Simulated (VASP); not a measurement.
Set up this calculation in VASP 6.6.1, as the native input.

| Item | Value |
| --- | --- |
| Task | relaxation of cell and atoms |
| Functional | PBE |
| Potentials or basis | VASP PAW PBE potentials, release 64 (Tm_3, Ge_d, F), 4f in core |
| Cutoff | 600 eV |
| k mesh | 3 × 3 × 3 |
| Occupations | gaussian, width 0.15 eV |
| Spin | no spin polarisation |
| Dipole correction | no |
| Further INCAR settings | ALGO = Normal; EDIFF = 1e-07; IBRION = 2; EDIFFG = -0.08; NSW = 36; ISIF = 3 |

The structure of Tm2GeF2 lies in POSCAR:

```
Tm2GeF2
1.0
    5.0547883500      0.0000000000      0.0000000000
    0.0000000000      5.0547883500      0.0000000000
    0.0000000000      0.0000000000      4.0299316000
Tm Ge F
2 1 2
Direct
    0.0000000000      0.5000000000      0.5000000000
    0.5000000000      0.0000000000      0.5000000000
    0.5000000000      0.5000000000      0.0000000000
    0.0000000000      0.0000000000      0.0000000000
    0.5000000000      0.5000000000      0.5000000000
```

The cell was generated, and may not be a known phase.

The input as run:

INCAR

```
PREC = Accurate
ENCUT = 600
EDIFF = 1E-7
ISMEAR = 0
SIGMA = 0.15
LREAL = F
LASPH = T
NELM = 200
ALGO = Normal
ISIF = 3
LWAVE = F
LCHARG = F
GGA = PE
IBRION = 2
NSW = 36
EDIFFG = -0.08
GGA_COMPAT = F
NELMIN = 4
LMAXMIX = 6
```

KPOINTS

```
Automatic mesh
0
Gamma
  3 3 3
```

Potentials or basis: VASP PAW PBE potentials, release 64 (Tm_3, Ge_d, F), 4f in core.

The run is started by

```sh
$ cat potpaw_PBE.64/Tm_3/POTCAR potpaw_PBE.64/Ge_d/POTCAR potpaw_PBE.64/F/POTCAR > POTCAR
$ mpirun -np 1 vasp_std > vasp.out
```

Results of the run:

| Property | Result |
| --- | --- |
| Relaxed volume | 20.17 Å³/atom |
| Relaxed cell | a = 4.863 Å, b = 4.863 Å, c = 4.265 Å, α = 90.00°, β = 90.00°, γ = 90.00° |
| Space group after relaxing (to 0.1 Å) | P4/mmm (No. 123) |
| Energy gained by relaxing | 36.7 meV/atom |
| Ionic steps | 6 |
| Pressure after relaxing | 0.1 GPa |
| Band gap on the k mesh | zero (bands 23 and 24 overlap by 1.09 eV) |

Caveat: the k points lie up to 0.49 Å⁻¹ apart in the final cell, too coarse for converged energies and pressures of a metal; spin-orbit coupling is left out, which moves the levels of the heavy elements; the 4f electrons are frozen in the core, so they carry no moment and show no levels; the run has no spin polarisation.

Wall time 65 s on 1 thread of Intel(R) Xeon(R) 6975P-C (Granite Rapids), on a shared host, peak memory 0.24 GiB.
